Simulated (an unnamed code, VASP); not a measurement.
One calculation of Sb, two programs

```xyz
1
Lattice="3.1600 0.0000 0.0000 0.0000 3.1600 0.0000 0.0000 0.0000 3.2390" Properties=species:S:1:pos:R:3 pbc="T T T"
Sb    0.0000    0.0000    0.0000
```

Change from the starting cell: strain +0.000 along x and y, +0.025 along z, atoms carried along.

Alike in both runs: task single point; functional r2SCAN; k mesh 16 × 16 × 16; occupations gaussian, width 0.15 eV; no spin polarisation.

```csv
,VASP,unnamed code
version,VASP 6.6.1,unnamed code
potentials or method,"VASP PAW PBE potentials, release 64 (Sb)","scalar-relativistic, plane waves, PAW"
plane-wave cutoff (eV),520,500
valence electrons in the cell,5,15
```

```tsv
	VASP	unnamed code	unnamed code less VASP
gap on the k mesh at the Fermi level (eV)	none	none	-
pressure (GPa)	-4.7	-4.7	+0.02
traceless stress, the component that is largest in VASP (GPa)	-1.31	-1.31	+0.003
```

VASP's potentials were made for PBE, not for r2SCAN. A gap of «none» marks a metal or a gap that the smearing closes. VASP's potentials hold 5 valence electrons a cell and the unnamed code's 15, so a difference there can come from the potentials and not from the codes.

Spin-orbit coupling is off throughout.

How long it took:

|  | VASP | unnamed code |
| --- | --- | --- |
| wall time | not given | 11 s |
| run on | 1 core | 1 thread |
| processor | Intel Xeon 6975P-C (Granite Rapids) | virtual AMD Turin (Zen 5) |
| launch command | `mpirun -np 1 vasp_std > vasp.out` | `dft run input.yaml --threads 1 --pin off --max-ram 2560MiB --backend cpu --events-out ev --progress --plain --runs-dir out` |

Each time is that of a single run on a shared host, so it is rough. A run may also have computed things that aren't shown. The unnamed code was a development build.
